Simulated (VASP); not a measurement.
# Al3Pd (P1) in VASP: notebook

Runs on Al3Pd. Level: PBEsol. Tasks: single point.

Everything below comes from runs of VASP 6.6.1. Logs are shortened: lines on timing, memory, paths and dates and some standing lists are left out, and cuts for length are marked.

### Step 1. The cell of the first run

The typed cell holds 4 atoms: a = 3.902 Å, b = 3.918 Å, c = 3.948 Å, α = 89.81°, β = 90.41°, γ = 89.21°.

### Step 2. Single point, PBEsol

INCAR reads:

```
PREC     = Accurate       # precision mode
ENCUT    = 520            # plane-wave cutoff, eV
EDIFF    = 1E-6           # SCF threshold, eV
ISMEAR   = 1              # smearing method
SIGMA    = 0.1            # smearing width, eV
LREAL    = False          # projectors in reciprocal space
LASPH    = True           # aspherical terms in the spheres
NELM     = 60             # most SCF steps
ALGO     = Normal         # electronic algorithm
ISIF     = 2              # what is computed and relaxed
LWAVE    = False          # write WAVECAR
LCHARG   = True           # write CHGCAR
GGA      = PS             # functional
LELF     = True           # ELF
LVHAR    = True         
NBANDS   = 18             # bands
```

KPOINTS reads:

```
regular mesh
0
Gamma
  4 4 4
```

POSCAR reads:

```
Al3Pd
1.0
    3.9022800000      0.0268200000     -0.0140200000
    0.0268200000      3.9178300000      0.0067400000
   -0.0140200000      0.0067400000      3.9476800000
Al Pd
3 1
Direct
    0.9833800000      0.4810900000      0.4730200000
    0.4706800000      0.9964500000      0.5086200000
    0.5171651188      0.5509748777      0.9528188409
    0.0111900000      0.9991600000      0.0361700000
```

Potentials or basis: VASP PAW PBE potentials, release 64 (Al, Pd).

Command:

```console
$ cat potpaw_PBE.64/Al/POTCAR potpaw_PBE.64/Pd/POTCAR > POTCAR
$ mpirun -np 1 vasp_std > vasp.out
```

OUTCAR:

```text
PREC = Accurate
   ENCUT = 520
   EDIFF = 1E-6
   ISMEAR = 1
   LREAL = False
   LASPH = True
   NELM = 60
   ISIF = 2
   GGA = PS

 ion  position               nearest neighbor table
   1  0.983  0.481  0.473-   4 2.56   3 2.65   4 2.66   2 2.67   3 2.74   2 2.78   2 2.80   3 2.82
                             2 2.83   4 2.91   3 2.95   4 3.02
   2  0.471  0.996  0.509-   3 2.47   4 2.58   1 2.67   4 2.76   1 2.78   1 2.80   3 2.80   3 2.81
                             4 2.83   1 2.83   4 2.95   3 3.09
   3  0.517  0.551  0.953-   2 2.47   4 2.65   4 2.65   1 2.65   1 2.74   2 2.80   2 2.81   1 2.82
                             4 2.89   1 2.95   4 2.97   2 3.09
   4  0.011  0.999  0.036-   1 2.56   2 2.58   3 2.65   3 2.65   1 2.66   2 2.76   2 2.83   3 2.89
                             1 2.91   2 2.95   3 2.97   1 3.02

  LATTYP: Found a triclinic cell.
 ALAT       =     3.9023973492
 B/A-ratio  =     1.4072820776
 C/A-ratio  =     1.7511090164
 COS(alpha) =     0.0010941547
 COS(beta)  =     0.5830483378
 COS(gamma) =     0.7008075008

  Lattice vectors:

 A1 = (   3.9022800000,   0.0268200000,  -0.0140200000)
 A2 = (   3.8754600000,  -3.8910100000,  -0.0207600000)
 A3 = (   3.9431200000,   3.9379100000,  -3.9549600000)

Analysis of symmetry for initial positions (statically):
=====================================================================
 Subroutine PRICEL returns:
 Original cell was already a primitive cell.

 Routine SETGRP: Setting up the symmetry group for a
 triclinic supercell.

 Subroutine GETGRP returns: Found  1 space group operations
 (whereof  1 operations were pure point group operations)
 out of a pool of  2 trial point group operations.

The static configuration has the point symmetry C_1 .

Analysis of symmetry for dynamics (positions and initial velocities):
=====================================================================
 Subroutine PRICEL returns:
 Original cell was already a primitive cell.

 Routine SETGRP: Setting up the symmetry group for a
 triclinic supercell.

 Subroutine GETGRP returns: Found  1 space group operations
 (whereof  1 operations were pure point group operations)
 out of a pool of  2 trial point group operations.

The dynamic configuration has the point symmetry C_1 .

 Subroutine INISYM returns: Found  1 space group operations
 (whereof  1 operations are pure point group operations),
 and found     1 'primitive' translations

----------------------------------------------------------------------------------------

                                     Primitive cell

  volume of cell :      60.3502

  direct lattice vectors                    reciprocal lattice vectors
     3.902280000  0.026820000 -0.014020000     0.256275792 -0.001755939  0.000913149
     0.026820000  3.917830000  0.006740000    -0.001755939  0.255256117 -0.000442043
    -0.014020000  0.006740000  3.947680000     0.000913149 -0.000442043  0.253317336

  length of vectors
     3.902397349  3.917927596  3.947710649     0.256283434  0.255262540  0.253319368

  position of ions in fractional coordinates (direct lattice)
     0.983380000  0.481090000  0.473020000
     0.470680000  0.996450000  0.508620000
     0.517165119  0.550974878  0.952818841
     0.011190000  0.999160000  0.036170000

  ion indices of the primitive-cell ions
   primitive index   ion index
                 1           1
                 2           2
                 3           3
                 4           4

----------------------------------------------------------------------------------------

 KPOINTS: regular mesh

Automatic generation of k-mesh.
 Grid dimensions read from file:
 generate k-points for:    4    4    4

 Generating k-lattice:

  Cartesian coordinates                     Fractional coordinates (reciprocal lattice)
     0.064068948 -0.000438985  0.000228287     0.250000000  0.000000000  0.000000000
    -0.000438985  0.063814029 -0.000110511     0.000000000  0.250000000  0.000000000
     0.000228287 -0.000110511  0.063329334     0.000000000  0.000000000  0.250000000

  Length of vectors
     0.064070859  0.063815635  0.063329842

  Shift w.r.t. Gamma in fractional coordinates (k-lattice)
     0.000000000  0.000000000  0.000000000

 Subroutine IBZKPT returns following result:
 ===========================================

 Found     36 irreducible k-points:

 Following reciprocal coordinates:
            Coordinates               Weight
  0.000000  0.000000  0.000000      1.000000
  0.250000 -0.000000  0.000000      2.000000
  0.500000 -0.000000  0.000000      1.000000
 -0.000000  0.250000  0.000000      2.000000
  0.250000  0.250000  0.000000      2.000000
  0.500000  0.250000 -0.000000      2.000000
[... 16 lines left out ...]
 -0.000000 -0.250000  0.250000      2.000000
  0.250000 -0.250000  0.250000      2.000000
 [... further k-points ...]
   k-points           NKPTS =     36   k-points in BZ     NKDIM =     36   number of bands    NBANDS=     18
   number of dos      NEDOS =    301   number of ions     NIONS =      4
   total plane-waves  NPLWV =  27000
   dimension x,y,z NGX =    30 NGY =   30 NGZ =   30
   dimension x,y,z NGXF=    60 NGYF=   60 NGZF=   60
   ions per type =               3   1
   NGX,Y,Z   is equivalent  to a cutoff of  12.78, 12.73, 12.63 a.u.
   NGXF,Y,Z  is equivalent  to a cutoff of  25.56, 25.46, 25.27 a.u.
 SYSTEM =  unknown system
   PREC   = accura    normal or accurate (medium, high low for compatibility)
   ISTART =      0    job   : 0-new  1-cont  2-samecut
   ICHARG =      2    charge: 1-file 2-atom 10-const
   ISPIN  =      1    spin polarized calculation?
   LNONCOLLINEAR =      F non collinear calculations
   LSORBIT =      F    spin-orbit coupling
   LASPH  =      T    aspherical Exc in radial PAW
   ENCUT  =  520.0 eV  38.22 Ry    6.18 a.u.   7.26  7.28  7.34*2*pi/ulx,y,z
   NELM   =     60;   NELMIN=  2; NELMDL= -5     # of ELM steps
   EDIFF  = 0.1E-05   stopping-criterion for ELM
   LREAL  =      F    real-space projection
   EDIFFG = 0.1E-04   stopping-criterion for IOM
   NSW    =      0    number of steps for IOM
   IBRION =     -1    ionic relax: 0-MD 1-quasi-New 2-CG
   NFREE  =      0    steps in history (QN), initial steepest desc. (CG)
   ISIF   =      2    stress and relaxation
   ISYM   =      2    0-nonsym 1-usesym 2-fastsym
   POTIM  = 0.5000    time-step for ionic-motion
   TEBEG  =    0.0;   TEEND  =   0.0 temperature during run
   PSTRESS=    0.0 pullay stress
   NELECT =      19.0000    total number of electrons
   NUPDOWN=      -1.0000    fix difference up-down
   EMIN   =  10.00;   EMAX   =-10.00  energy-range for DOS
   EFERMI =   0.00;   METHOD = LEGACY
   ISMEAR =     1;   SIGMA  =   0.10  broadening in eV -4-tet -1-fermi 0-gaus
   EFERMI_NEDOS =   21; number of points for ismear=-14 and -15
   IALGO  =     38    algorithm
   IMIX   =      4    mixing-type and parameters
     AMIX     =   0.40;   BMIX     =  1.00
     AMIX_MAG =   1.60;   BMIX_MAG =  1.00
  volume/ion in A,a.u.               =      15.09       101.82
  Fermi-wavevector in a.u.,A,eV,Ry     =   1.113696  2.104579 16.875547  1.240318
  Thomas-Fermi vector in A             =   2.250283
   LORBIT       =      0    0 simple, 1 ext, 2 COOP (PROOUT), +10 PAW based schemes
   GGA     = PS    functional components
   LHFCALC =     F    Hartree Fock is set to
   AEXX    =    0.0000 exact exchange contribution
   IVDW    =     0    specifies the selected vdW correction
   LEPSILON=     F    determine dielectric tensor
   LRPA    =     F    only Hartree local field effects (RPA)
 non-spin polarized calculation
 Methfessel and Paxton  Order N= 1 SIGMA  =   0.10
  energy-cutoff  :      520.00
  volume of cell :       60.35
 maximum number of plane-waves:      1640
 NGX is ok and might be reduce to    30
   NGX = 15   NGY = 15   NGZ = 15

 number of electron      19.0000001 magnetization

 Free energy of the ion-electron system (eV)
  ---------------------------------------------------
  ext. energy  EPLUGINS =         0.00000000
  ---------------------------------------------------
  free energy    TOTEN  =       -19.39156740 eV

  energy without entropy =      -19.39300172  energy(sigma->0) =      -19.39204551

 E-fermi :   9.9086     XC(G=0): -11.2245

 val. band max:        9.8985913306   @ k =  -0.0000   0.5000   0.0000
 cond. band min:       9.9296267299   @ k =   0.5000  -0.0000   0.0000
 fundamental gap:      0.0310353992
 Fermi energy:         9.9086037737

 k-point     1 :       0.0000    0.0000    0.0000
  band No.  band energies     occupation
      1      -1.7672      2.00000
      2       4.1788      2.00000
      3       4.2057      2.00000
      4       5.5311      2.00000
      5       5.5478      2.00000
      6       5.6322      2.00000
[... 10 lines left out ...]
     17      17.0720      0.00000
     18      17.2220      0.00000

 k-point     2 :       0.2500   -0.0000    0.0000
  band No.  band energies     occupation
      1      -1.1471      2.00000
      2       3.1867      2.00000
      3       4.3679      2.00000
      4       5.0355      2.00000
      5       5.1801      2.00000
      6       5.5938      2.00000
[... 10 lines left out ...]
     17      16.8561      0.00000
     18      17.0059      0.00000

 k-point     3 :       0.5000   -0.0000    0.0000
  band No.  band energies     occupation
      1       0.4141      2.00000
      2       0.9071      2.00000
      3       4.5631      2.00000
      4       4.7240      2.00000
      5       4.8733      2.00000
      6       5.6332      2.00000
[... 10 lines left out ...]
     17      18.5500      0.00000
     18      18.8038      0.00000

 k-point     4 :      -0.0000    0.2500    0.0000
  band No.  band energies     occupation
      1      -1.1530      2.00000
      2       3.1609      2.00000
      3       4.3900      2.00000
      4       5.0846      2.00000
      5       5.1287      2.00000
      6       5.6107      2.00000
[... 375 lines left out ...]
      4       4.7730      2.00000
      5       4.8734      2.00000
      6       5.1038      2.00000
[... 10 lines left out ...]
     17      18.2555      0.00000
     18      19.2768      0.00000

 k-point    23 :      -0.0000   -0.2500    0.2500
  band No.  band energies     occupation
      1      -0.5689      2.00000
      2       3.3918      2.00000
      3       3.6429      2.00000
      4       4.8131      2.00000
      5       5.1924      2.00000
      6       5.2901      2.00000
[... 10 lines left out ...]
     17      15.8672      0.00000
     18      17.9972      0.00000

 k-point    24 :       0.2500   -0.2500    0.2500
  band No.  band energies     occupation
      1       0.0348      2.00000
      2       3.4867      2.00000
      3       3.9565      2.00000
      4       4.2092      2.00000
      5       4.8878      2.00000
      6       5.0799      2.00000
[... 10 lines left out ...]
     17      17.0815      0.00000
     18      18.8522      0.00000

 [... further k-points ...]
[... 5 lines left out ...]
  --------------------------------------------------------------------------------------
  -------------------------------------------------------------------------------------
  Total        0.6408951      1.4176399      2.2053148     -0.4646749     -0.7868942      0.2169083
  in kB       17.0144860     37.6355121     58.5467107    -12.3361915    -20.8904715      5.7584831
  external PRESSURE =      37.7322363 kB  Pullay stress =       0.0000000 kB

 VOLUME and BASIS-vectors are now :
 -----------------------------------------------------------------------------
  energy-cutoff  :      520.00
  volume of cell :       60.35
      direct lattice vectors                 reciprocal lattice vectors
     3.902280000  0.026820000 -0.014020000     0.256275792 -0.001755939  0.000913149
     0.026820000  3.917830000  0.006740000    -0.001755939  0.255256117 -0.000442043
    -0.014020000  0.006740000  3.947680000     0.000913149 -0.000442043  0.253317336

 POSITION                                       TOTAL-FORCE (eV/Angst)
 -----------------------------------------------------------------------------------
      3.84370      1.91439      1.85679         0.175752      0.369399      0.056230
      1.85632      3.91997      2.00799         0.421612      0.680772     -0.761364
      2.01954      2.17892      3.75789        -0.367111     -1.186971      1.077152
      0.06996      3.91508      0.14937        -0.230253      0.136800     -0.372018
 -----------------------------------------------------------------------------------
    total drift:                               -0.000303      0.000364     -0.000964

  FREE ENERGIE OF THE ION-ELECTRON SYSTEM (eV)
  ---------------------------------------------------
  free  energy   TOTEN  =       -19.3915673980 eV

  energy  without entropy=      -19.3930017219  energy(sigma->0) =      -19.39204551
```

It took 56 s on 1 thread of Intel Xeon 8259CL, shared host; peak memory 0.19 GiB.

Results:

```yaml
Free_energy: -19.3916 eV
Pressure: 3.8 GPa
Largest_force: 1.644 eV/Å
```

Forces on the atoms (eV/Å):
```
Al   0.176  0.369  0.056
Al   0.422  0.681 -0.761
Al  -0.367 -1.187  1.077
Pd  -0.230  0.137 -0.372
```

Stress tensor (GPa, compression positive):
```
 1.70 -1.23  0.58
-1.23  3.76 -2.09
 0.58 -2.09  5.85
```

Levels at points of the mesh, in eV from the Fermi level:
| k point | band 7 | band 8 | band 9 | band 10 | band 11 | band 12 |
| --- | --- | --- | --- | --- | --- | --- |
| (0.00, 0.00, 0.00) | -2.91 | -2.67 | -2.67 | -0.55 | 1.25 | 1.33 |
| (0.50, 0.00, 0.00) | -3.73 | -0.17 | 0.02 | 0.18 | 0.44 | 0.87 |
| (0.00, 0.50, 0.00) | -3.75 | -0.41 | -0.01 | 0.10 | 0.63 | 1.00 |
| (0.50, 0.50, 0.00) | -3.79 | -3.36 | -3.16 | 0.76 | 2.52 | 2.97 |
| (0.00, 0.00, 0.50) | -3.80 | 0.08 | 0.15 | 0.22 | 0.75 | 0.78 |
| (0.50, 0.00, 0.50) | -3.79 | -3.42 | -3.13 | 0.50 | 2.76 | 3.01 |
| (0.00, 0.50, 0.50) | -3.80 | -3.45 | -3.12 | 0.66 | 2.80 | 3.24 |
| (0.50, 0.50, 0.50) | -4.16 | -3.75 | -3.71 | -1.85 | -1.25 | -1.15 |

Caveat: the k points lie up to 0.40 Å⁻¹ apart; the PAW data sets were made with another functional, which shifts forces and pressure a little.

### Step 3. Single point, PBEsol

This run uses another cell than the first one, of 15.01 Å³/atom, 0.995 times its volume.

INCAR reads:

```
  PREC = Accurate
  ENCUT = 520
  EDIFF = 1E-6
  ISMEAR = 1
  SIGMA = 0.1
  LREAL = F
  LASPH = T
  NELM = 80
  ALGO = Normal
  ISIF = 2
  LWAVE = F
  LCHARG = T
  GGA = PS
  LELF = T
  LVHAR = T
  NBANDS = 18
```

KPOINTS is that of step 2.

POSCAR reads:

```
Al3Pd
1.0
    3.8957653301      0.0267752253     -0.0139965943
    0.0267752253      3.9112893701      0.0067287479
   -0.0139965943      0.0067287479      3.9410895370
Al Pd
3 1
Direct
    0.9833800000      0.4810900000      0.4730200000
    0.4706800000      0.9964500000      0.5086200000
    0.5171300000      0.5560800000      0.9528100000
    0.0111900000      0.9991600000      0.0361700000
```

Potentials or basis: VASP PAW PBE potentials, release 64 (Al, Pd).

Command:

```console
$ cat potpaw_PBE.64/Al/POTCAR potpaw_PBE.64/Pd/POTCAR > POTCAR
$ mpirun -np 1 vasp_std > vasp.out
```

Run time: 52 s. Hardware: 1 thread of Intel Xeon 8259CL, shared host; peak memory 0.19 GiB.

The run converged. Its results:

- Free energy: -19.3584 eV
- Pressure: 4.7 GPa
- Largest force: 1.780 eV/Å

Forces in eV/Å, atoms in the order of the input:
```
Al   0.178  0.376  0.073
Al   0.425  0.780 -0.805
Al  -0.365 -1.331  1.124
Pd  -0.238  0.174 -0.392
```

Stress tensor (GPa, compression positive):
```
 2.55 -1.24  0.65
-1.24  4.74 -2.44
 0.65 -2.44  6.76
```

Levels at points of the mesh, in eV from the Fermi level:
| k point | band 5 | band 6 | band 7 | band 8 | band 9 | band 10 | band 11 | band 12 | band 13 | band 14 |
| --- | --- | --- | --- | --- | --- | --- | --- | --- | --- | --- |
| (0.00, 0.00, 0.00) | -4.39 | -4.31 | -2.93 | -2.68 | -2.67 | -0.57 | 1.27 | 1.35 | 5.31 | 5.61 |
| (0.50, 0.00, 0.00) | -5.06 | -4.30 | -3.76 | -0.18 | 0.01 | 0.18 | 0.41 | 0.89 | 1.52 | 3.49 |
| (0.00, 0.50, 0.00) | -5.11 | -4.29 | -3.77 | -0.44 | 0.00 | 0.09 | 0.64 | 1.02 | 1.64 | 3.55 |
| (0.50, 0.50, 0.00) | -4.92 | -4.85 | -3.81 | -3.39 | -3.18 | 0.76 | 2.54 | 2.97 | 3.55 | 3.58 |
| (0.00, 0.00, 0.50) | -5.14 | -4.26 | -3.82 | 0.08 | 0.15 | 0.22 | 0.76 | 0.79 | 1.12 | 3.71 |
| (0.50, 0.00, 0.50) | -4.88 | -4.77 | -3.82 | -3.45 | -3.14 | 0.49 | 2.71 | 3.02 | 3.60 | 3.89 |
| (0.00, 0.50, 0.50) | -4.90 | -4.78 | -3.83 | -3.47 | -3.14 | 0.66 | 2.80 | 3.25 | 3.66 | 3.72 |
| (0.50, 0.50, 0.50) | -4.40 | -4.23 | -4.18 | -3.78 | -3.73 | -1.87 | -1.25 | -1.15 | -1.00 | 10.75 |

Caveat: the k points lie up to 0.40 Å⁻¹ apart; the PAW data sets were made with another functional, which shifts forces and pressure a little.

### Step 4. Single point, PBEsol

This run uses another cell than the first one, of 15.16 Å³/atom, 1.005 times its volume.

INCAR reads:

```
PREC = Accurate ; ENCUT = 520
EDIFF = 1E-6 ; ISMEAR = 1
SIGMA = 0.1 ; LREAL = False
LASPH = True ; NELM = 100
ALGO = Normal ; ISIF = 2
LWAVE = False ; LCHARG = True
GGA = PS ; LELF = True
LVHAR = True ; NBANDS = 18
```

KPOINTS is that of step 3.

POSCAR reads:

```
Al3Pd
1.0
    3.9087729903      0.0268646257     -0.0140433278
    0.0268646257      3.9243488639      0.0067512147
   -0.0140433278      0.0067512147      3.9542485312
Al Pd
3 1
Direct
    0.9833800000      0.4810900000      0.4730200000
    0.4706800000      0.9964500000      0.5086200000
    0.5171300000      0.5560800000      0.9528100000
    0.0111900000      0.9991600000      0.0361700000
```

Command:

```console
$ cat potpaw_PBE.64/Al/POTCAR potpaw_PBE.64/Pd/POTCAR > POTCAR
$ mpirun -np 1 vasp_std > vasp.out
```

It took 51 s on 1 thread of Intel Xeon 8259CL, shared host; peak memory 0.19 GiB.

It converged, with:

```yaml
Free_energy: -19.3736 eV
Pressure: 3.3 GPa
Largest_force: 1.721 eV/Å
```

Forces in eV/Å, atoms in the order of the input:
```
Al   0.170  0.362  0.053
Al   0.404  0.759 -0.793
Al  -0.351 -1.281  1.095
Pd  -0.223  0.161 -0.355
```

Stress tensor (GPa, compression positive):
```
 1.26 -1.17  0.59
-1.17  3.40 -2.39
 0.59 -2.39  5.37
```

Levels at points of the mesh, in eV from the Fermi level:
```
           k point  band 5  band 6  band 7  band 8  band 9  band 10  band 11  band 12  band 13  band 14
(0.00, 0.00, 0.00)   -4.35   -4.27   -2.91   -2.66   -2.65    -0.55     1.22     1.30     5.27     5.58
(0.50, 0.00, 0.00)   -5.01   -4.26   -3.73   -0.18    0.02     0.19     0.40     0.87     1.47     3.44
(0.00, 0.50, 0.00)   -5.06   -4.25   -3.74   -0.44    0.01     0.09     0.63     1.00     1.60     3.51
(0.50, 0.50, 0.00)   -4.88   -4.81   -3.78   -3.36   -3.15     0.76     2.52     2.95     3.50     3.56
(0.00, 0.00, 0.50)   -5.09   -4.22   -3.79    0.08    0.15     0.23     0.74     0.78     1.09     3.66
(0.50, 0.00, 0.50)   -4.83   -4.72   -3.79   -3.42   -3.12     0.50     2.69     2.99     3.55     3.84
(0.00, 0.50, 0.50)   -4.85   -4.74   -3.79   -3.44   -3.11     0.66     2.77     3.23     3.62     3.69
(0.50, 0.50, 0.50)   -4.37   -4.19   -4.15   -3.74   -3.70    -1.85    -1.26    -1.16    -1.02    10.69
```

Caveat: the k points lie up to 0.40 Å⁻¹ apart; the PAW data sets were made with another functional, which shifts forces and pressure a little.

### Step 5. Summary

| cell | gap on the mesh (eV) | pressure (GPa) | largest force (eV/Å) |
| --- | --- | --- | --- |
| a = 3.902, b = 3.918, c = 3.948 Å, angles 89.8, 90.4, 89.2°, 4 atoms | none | 3.8 | 1.64 |
| a = 3.896, b = 3.911, c = 3.941 Å, angles 89.8, 90.4, 89.2°, 4 atoms | none | 4.7 | 1.78 |
| a = 3.909, b = 3.924, c = 3.954 Å, angles 89.8, 90.4, 89.2°, 4 atoms | none | 3.3 | 1.72 |

Alike in all rows: task single point; level PBEsol; potentials or basis VASP PAW PBE potentials, release 64 (Al, Pd); no spin polarisation; k mesh 4 × 4 × 4; cutoff (eV) 520; smearing methfessel-paxton 0.1 eV.

Caveats: all runs use coarse meshes; the PAW data sets were made with another functional, which shifts forces and pressure a little.

Absolute energies hang on the potentials; compare differences alone.
